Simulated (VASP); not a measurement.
Here is a VASP 6.6.1 calculation.

Contents of INCAR:

```
SYSTEM = Ca2C
  PREC = Accurate
  ENCUT = 520
  EDIFF = 1E-8
  ISMEAR = 0
  SIGMA = 0.01
  LREAL = .False.
  LASPH = .True.
  NELM = 80
  ALGO = Normal
  ISIF = 2
  LWAVE = .False.
  LCHARG = .False.
  GGA = PS
  NBANDS = 19
  IBRION = 8
  NSW = 1
  LEPSILON = .True.
```

The input KPOINTS:

```
Automatic mesh
0
Gamma
  6 6 6
  0 0 0
```

POSCAR

```
Ca2C
1.0
    0.0000000000      3.1027345946      3.1027345946
    3.1027345946      0.0000000000      3.1027345946
    3.1027345946      3.1027345946      0.0000000000
C Ca
1 2
Direct
    0.0000000000      0.0000000000      0.0000000000
    0.2500000000      0.2500000000      0.2500000000
    0.7500000000      0.7500000000      0.7500000000
```

Potentials or basis: VASP PAW PBE potentials, release 64 (C, Ca_sv).

The run is started by

```bash
$ cat potpaw_PBE.64/C/POTCAR potpaw_PBE.64/Ca_sv/POTCAR > POTCAR
$ mpirun -np 1 vasp_std > vasp.out
```

Predict the electronic dielectric tensor (diagonal).

32.41.

What does it give for the Born charges (mean of the diagonal)?

C -5.32; Ca +2.66 e.

What does it give for the highest phonon frequency at Γ?

249 cm⁻¹.

Electronic dielectric tensor:
```
32.41  0.00  0.00
 0.00 32.41  0.00
 0.00  0.00 32.41
```

Caveat: the structure was generated, so it needn't be the stable form of Ca2C.

Time and hardware: the PBEsol phonon run behind this needed 14 min on one MPI rank of Intel Xeon Platinum 8259CL (Skylake/Cascade Lake). The host was shared with other jobs, which can slow a run.
